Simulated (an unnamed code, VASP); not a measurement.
One calculation of ZnSe, two programs

```
Zn Se
1.0
     4.00522    0.00000    0.00000
     0.00000    5.66424    0.00000
     0.00000    0.00000   20.00520
Zn Se
3 3
Cartesian
  1.0013 0.4801 8.4158
  3.0039 3.7649 10.0026
  1.0013 0.4801 11.5894
  3.0039 4.9837 7.8594
  1.0013 2.3002 10.0026
  3.0039 4.9837 12.1458
```

Alike in both runs: task single point; functional r2SCAN; k mesh 8 × 6 × 1; occupations fermi-dirac, width 0.02 eV; no spin polarisation.

```csv
,VASP,unnamed code
version,VASP 6.6.1,unnamed code
potentials or method,"VASP PAW PBE potentials, release 64 (Zn, Se)","PAW with the unnamed code's default frozen-core files, scalar-relativistic"
plane-wave cutoff (eV),520,500
valence electrons in the cell,54,84
```

```csv
,VASP,unnamed code,unnamed code less VASP
gap on the k mesh at the Fermi level (eV),2.46,2.46,-0.003
rms of the force components (eV/Å),0.008,0.004,-0.0037
```

VASP's potentials were made for PBE, not for r2SCAN. VASP's potentials hold 54 valence electrons a cell and the unnamed code's 84, so a difference there can come from the potentials and not from the codes.

Run times:

|  | VASP | unnamed code |
| --- | --- | --- |
| wall time | not given | 101 s |
| run on | 1 core | 2 threads |
| processor | Intel Xeon Platinum 8488C (Sapphire Rapids) | Intel Xeon 6975P-C (Granite Rapids) |
| launch command | `mpirun -np 1 vasp_std > vasp.out` | `dft run input.yaml --threads 2 --pin off --max-ram 4096MiB --backend cpu --events-out ev --progress --plain --runs-dir out` |

Each time is that of a single run on a host shared with other jobs, which can slow it. A run may also have computed things that aren't shown. The unnamed code was a development build. These times show the scale of the cost.
